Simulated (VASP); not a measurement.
ZrO2, 9 atoms in the cell. The cell holds a slab with vacuum, 9 atoms: a = 3.617 Å, b = 3.617 Å, c = 25.752 Å, α = 90.00°, β = 90.00°, γ = 120.00°. 

- Program: VASP 6.6.1
- Task: single point
- Functional: PBE
- Potentials or basis: VASP PAW PBE potentials, release 64 (O, Zr_sv)
- Cutoff: 520 eV
- k mesh: 12 × 12 × 1
- Occupations: gaussian, width 0.05 eV
- Spin: no spin polarisation
- Dipole correction: yes
- Further INCAR settings: ALGO = Normal; EDIFF = 1e-06; NBANDS = 46; NELMDL = -8

Potentials or basis: VASP PAW PBE potentials, release 64 (O, Zr_sv).

Command:

```console
$ cat potpaw_PBE.64/O/POTCAR potpaw_PBE.64/Zr_sv/POTCAR > POTCAR
$ mpirun -np 1 vasp_std > vasp.out
```

Hardware: 1 thread of Oxide Virtual Turin-like Processor, on a shared host.

Task: How long does it take, and how much memory?

Result: Wall time 12 min on 1 thread of Oxide Virtual Turin-like Processor (shared host), peak memory 0.44 GiB. Counts: scf iterations 28, k points 19.
